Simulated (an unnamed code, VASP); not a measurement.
**ZnSe in VASP and in the unnamed code**

File POSCAR:

```
ZnSe
1.0
    0.0000000000      2.7759511149      2.7759511149
    2.7759511149      0.0000000000      2.7759511149
    2.7759511149      2.7759511149      0.0000000000
Se Zn
1 1
Direct
    0.7500000000      0.7500000000      0.7500000000
    0.0000000000      0.0000000000      0.0000000000
```

File INCAR.step1:

```
ALGO = Normal ; EDIFF = 1E-5
ENCUT = 520 ; GGA = PE
ISIF = 2 ; ISMEAR = -1
LASPH = T ; LCHARG = F
LREAL = F ; LWAVE = T
NBANDS = 16 ; NELM = 80
PREC = Accurate ; SIGMA = 0.05
```

File INCAR.step2:

```
AEXX = 0.25 ; ALGO = Normal
EDIFF = 1E-6 ; ENCUT = 520
GGA = PE ; ISIF = 2
ISMEAR = -1 ; ISTART = 1
LASPH = T ; LCHARG = F
LHFCALC = T ; LREAL = F
LWAVE = F ; NBANDS = 16
NELM = 80 ; PREC = Accurate
PRECFOCK = Normal ; SIGMA = 0.05
```

File KPOINTS:

```
k-points
0
Gamma
  4 4 4
```

The input input.yaml:

```yaml
crystal:
  lattice:
    - [0.0, 2.7759511149, 2.7759511149]
    - [2.7759511149, 0.0, 2.7759511149]
    - [2.7759511149, 2.7759511149, 0.0]
  atoms:
    - { symbol: Se, position: [0.75, 0.75, 0.75] }
    - { symbol: Zn, position: [0.0, 0.0, 0.0] }
hamiltonian:
  xc: pbe0
  pseudopotentials: { kind: paw }
kpoints:
  mp_grid: { grid: [4, 4, 4] }
scf:
  occupations: { method: fermi_dirac, width: 0.05 }
output:
  forces: true
  stress: true
  eigenvalues: true
```

Alike in both runs: task single point; functional PBE0; k mesh 4 × 4 × 4; occupations fermi-dirac, width 0.05 eV; no spin polarisation.

|  | VASP | unnamed code |
| --- | --- | --- |
| version | VASP 6.6.1 | unnamed code |
| potentials or method | VASP PAW PBE potentials, release 64 (Se, Zn) | unnamed-code PAW |
| plane-wave cutoff (eV) | 520 | 420 |
| valence electrons in the cell | 18 | 28 |

```tsv
	VASP	unnamed code	unnamed code less VASP
gap on the k mesh at the Fermi level (eV)	3.43	3.39	-0.039
least direct gap on the mesh (eV)	3.43	3.39	-0.039
pressure (GPa)	6.0	6.1	+0.10
```

VASP's potentials hold 18 valence electrons a cell and the unnamed code's 28, so a difference there can come from the potentials and not from the codes.

The k mesh is coarse, so the values compare programs but aren't converged.

Time and hardware:

- unnamed code: 49 s of wall time on 2 threads of an Intel Xeon at 2.5 GHz (Skylake/Cascade Lake), started by `dft run input.yaml --threads 2 --pin off --max-ram 5632MiB --backend cpu --events-out ev --progress --plain --runs-dir out`.

Each time is that of a single run on a host shared with other jobs, which can slow it. A time includes anything else that the run computed. The unnamed code was a development build. These times show the scale of the cost.
